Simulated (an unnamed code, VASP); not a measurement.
# One calculation of AlN, two programs

```
Al N
1.0
     5.09065    0.00000    0.00000
     0.00000    3.10975    0.00000
     0.00000    0.00000    5.22716
Al N
4 4
Cartesian
  4.1798 2.3323 2.1407
  3.4562 0.7774 4.7543
  1.6344 2.3323 0.4729
  0.9109 0.7774 3.0864
  4.1798 0.7774 3.0864
  3.4562 2.3323 0.4729
  1.6344 0.7774 4.7543
  0.9109 2.3323 2.1407
```

Alike in both runs: task relaxation of cell and atoms; functional PBE; k mesh 4 × 6 × 4; occupations gaussian, width 0.1 eV; no spin polarisation.

```csv
,VASP,unnamed code
version,VASP 6.6.1,unnamed code
potentials or method,"VASP PAW PBE potentials, release 64 (Al, N), cutoff 600 eV","scalar-relativistic, plane waves, PAW"
valence electrons in the cell,32,32
```

VASP gave:

* gap on the k mesh at the Fermi level, each at its own relaxed structure (eV): 3.51
* relaxed volume (Å³/atom): 12.03
* relaxed cell length with the largest relative difference (Å): 5.739

Question: What did the unnamed code give for the same quantities?

Answer: gap on the k mesh at the Fermi level, each at its own relaxed structure (eV): 3.46; relaxed volume (Å³/atom): 12.10; relaxed cell length with the largest relative difference (Å): 5.778.

Noted on VASP's run: the volume moved by over 15 %.

Run times:

- unnamed code: 57 s of wall time on 1 thread of an Arm Neoverse V1, started by `dft run input.yaml --threads 1 --pin off --max-ram 2560MiB --backend cpu --events-out ev --progress --plain --runs-dir out`.

Each time is that of a single run on a shared host, so it is rough. The unnamed code's time covers its whole relaxation, of 10 steps. The unnamed code was a development build. These times show the scale of the cost.
